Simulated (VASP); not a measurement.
Here is a VASP 6.6.1 calculation.

Contents of INCAR:

```
PREC = Accurate
ENCUT = 450
EDIFF = 1E-6
ISMEAR = 0
SIGMA = 0.1
LREAL = F
LASPH = T
NELM = 300
ALGO = Normal
ISIF = 2
LWAVE = F
LCHARG = F
LDIPOL = T
IDIPOL = 3
DIPOL = 0.5 0.5 0.500
GGA = PE
NBANDS = 45
GGA_COMPAT = F
NELMDL = -8
AMIX = 0.1
BMIX = 1E-4
AMIX_MAG = 0.4
BMIX_MAG = 1E-4
KPAR = 4
```

File KPOINTS:

```
Automatic mesh
0
Gamma
  12 12 1
```

The input POSCAR:

```
Ti
1.0
    2.9390512758      0.0000000000      0.0000000000
   -1.4695256379      2.5452930679      0.0000000000
    0.0000000000      0.0000000000     26.6233947077
Ti
6
Direct
    0.6666666667      0.3333333333      0.2817071257
    0.3333333333      0.6666666667      0.3690242754
    0.6666666667      0.3333333333      0.4563414251
    0.3333333333      0.6666666667      0.5436585749
    0.6666666667      0.3333333333      0.6309757246
    0.3333333333      0.6666666667      0.7182928743
```

Potentials or basis: VASP PAW PBE potentials, release 64 (Ti_sv).

Command:

```console
$ cat potpaw_PBE.64/Ti_sv/POTCAR > POTCAR
$ mpirun -np 4 vasp_std > vasp.out
```

Task: What does it give for the largest force?

Result: 0.611 eV/Å.

Task: What does it give for the band gap on the k mesh?

Result: Zero (bands 36 and 37 overlap by 0.98 eV).

Forces on the atoms (eV/Å):
```
Ti   0.000  0.000  0.537
Ti   0.000  0.000 -0.611
Ti   0.000  0.000  0.069
Ti   0.000  0.000 -0.069
Ti   0.000  0.000  0.611
Ti   0.000  0.000 -0.537
```

The PBE single point behind this (6 atoms in its input) took 88 s (wall time) on 4 MPI ranks of Intel Xeon Platinum 8375C (Ice Lake). The host was shared with other jobs.
